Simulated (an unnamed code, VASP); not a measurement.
## One calculation of Y, two programs

```
CELL_PARAMETERS angstrom
3.44914 0.00000 0.00000
-1.72457 2.98705 0.00000
0.00000 0.00000 3.23522
ATOMIC_POSITIONS crystal
Y 0.00000 0.00000 0.00000
```

Alike in both runs: task relaxation of cell and atoms; functional PBE; k mesh 18 × 18 × 18; occupations gaussian, width 0.1 eV; no spin polarisation.

```csv
,VASP,unnamed code
version,VASP 6.6.1,unnamed code
potentials or method,"VASP PAW PBE potentials, release 64 (Y_sv)","scalar-relativistic, plane waves, PAW"
plane-wave cutoff (eV),600,420
valence electrons in the cell,11,11
```

VASP gave:

* gap on the k mesh at the Fermi level, each at its own relaxed structure (eV): none
* relaxed volume (Å³/atom): 33.70
* relaxed length of the cell vector where the two differ most in proportion (Å): 3.417

**Question.** Which values does the unnamed code return?

**Answer.** gap on the k mesh at the Fermi level, each at its own relaxed structure (eV): none; relaxed volume (Å³/atom): 33.78; relaxed length of the cell vector where the two differ most in proportion (Å): 3.422.

A gap of «none» marks a metal or a gap that the smearing closes.

Cost of the runs:

- unnamed code: 54 s of wall time on 1 thread of an Arm Neoverse N1, started by `dft run input.yaml --threads 1 --pin off --max-ram 2560MiB --backend cpu --events-out ev --progress --plain --runs-dir out`.

Each run was timed once on a shared host, so it is rough. The unnamed code's time covers its whole relaxation, of 5 steps. The unnamed code was a development build. These times show the scale of the cost.
